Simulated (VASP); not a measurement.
GdN: single point with PBE+U

GdN:

```
Gd N
1.0
     4.95480    2.47740    2.47740
     2.47740    4.95480    2.47740
     2.47740    2.47740    4.95480
Gd N
2 2
Direct
  0.00000 0.00000 0.00000
  0.50000 0.50000 0.50000
  0.25000 0.25000 0.25000
  0.75000 0.75000 0.75000
```

| Quantity | Value |
| --- | --- |
| Program | VASP 6.6.1 |
| Task | single point |
| Functional | PBE |
| Potentials or basis | VASP PAW PBE potentials, release 64 (Gd, N) |
| Cutoff | 520 eV |
| k mesh | 6 × 6 × 6 |
| Occupations | gaussian, width 0.0346 eV |
| Spin | collinear spin, ferromagnetic start |
| Starting moments | [7.0, 7.0, 0.0, 0.0] μB |
| Hubbard terms | Gd f U = 7.04 eV |
| Dipole correction | no |
| k mesh for the DOS | 9 × 9 × 9 |
| Occupations for the DOS | tetrahedron |
| Further INCAR settings | ALGO = Normal; EDIFF = 1e-06 |

```yaml
Net_moment: 14.00 μB per cell
Site_moments: Gd +6.88; N -0.11 μB
Valence_electrons_inside_the_program's_atomic_spheres: Gd 15.24; N 3.65
```

Levels at points of the mesh, in eV from the Fermi level:
Spin up:
```csv
k point,band 27,band 28,band 29,band 30,band 31,band 32,band 33,band 34
"(0.00, 0.00, 0.00)",-2.49,0.16,0.16,0.16,2.60,2.60,2.60,3.51
```
Spin down:
```tsv
k point	band 14	band 15	band 16	band 17	band 18	band 19
(0.00, 0.00, 0.00)	-0.38	-0.38	-0.38	3.41	3.41	3.41
```

Eigenvalues of the final occupation matrices:
```csv
site,spin,trace,eigenvalues
site 1 f,1,6.94,0.99 0.99 0.99 0.99 0.99 0.99 0.99
site 1 f,2,0.04,0.00 0.00 0.00 0.00 0.01 0.01 0.01
site 2 f,1,6.94,0.99 0.99 0.99 0.99 0.99 0.99 0.99
site 2 f,2,0.04,0.00 0.00 0.00 0.00 0.01 0.01 0.01
```

It took 56 min on 1 thread of Oxide Virtual Turin-like Processor, on a shared host, peak memory 0.55 GiB.

Caveat: spin-orbit coupling is left out, which moves the levels of the heavy elements. The state reached can hang on the start; a lower one may exist.
